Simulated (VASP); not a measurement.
NbC (Niobocarbide): single point with PBEsol

NbC (Niobocarbide):

```xyz
2
Lattice="0.0000 2.2346 2.2346 2.2346 0.0000 2.2346 2.2346 2.2346 0.0000" Properties=species:S:1:pos:R:3 pbc="T T T"
Nb    0.0000    0.0000    0.0000
C     2.2346    2.2346    2.2346
```

```json
{
 "Program": "VASP 6.6.1",
 "Task": "single point",
 "Functional": "PBEsol",
 "Potentials or basis": "VASP PAW PBE potentials, release 64 (Nb_sv, C)",
 "Cutoff": "600 eV",
 "k mesh": "8 × 8 × 8",
 "Occupations": "fermi-dirac, width 0.05 eV",
 "Spin": "no spin polarisation",
 "Dipole correction": "no",
 "Further INCAR settings": "ALGO = Normal; EDIFF = 1e-06; NBANDS = 16"
}
```

| Property | Result |
| --- | --- |
| Pressure | -4.5 GPa |

Levels at points of the mesh, in eV from the Fermi level:
```
           k point  band 5  band 6  band 7  band 8  band 9  band 10  band 11  band 12  band 13  band 14
(0.00, 0.00, 0.00)  -13.55   -1.46   -1.46   -1.46   -0.32    -0.32    -0.32     0.22     0.22     7.50
(0.50, 0.00, 0.00)   -9.82   -7.72   -5.25   -5.25    2.02     2.02     3.46     5.61     8.85     8.85
(0.50, 0.50, 0.00)  -12.18   -4.34   -3.98   -1.42   -1.42     1.87     3.13     3.13     6.41     9.80
```

Run time: 7.3 s on 1 thread of Intel(R) Xeon(R) 6975P-C (Granite Rapids) (shared host), peak memory 0.16 GiB.

Caveat: the PAW data sets were made with another functional, which shifts forces and pressure a little.
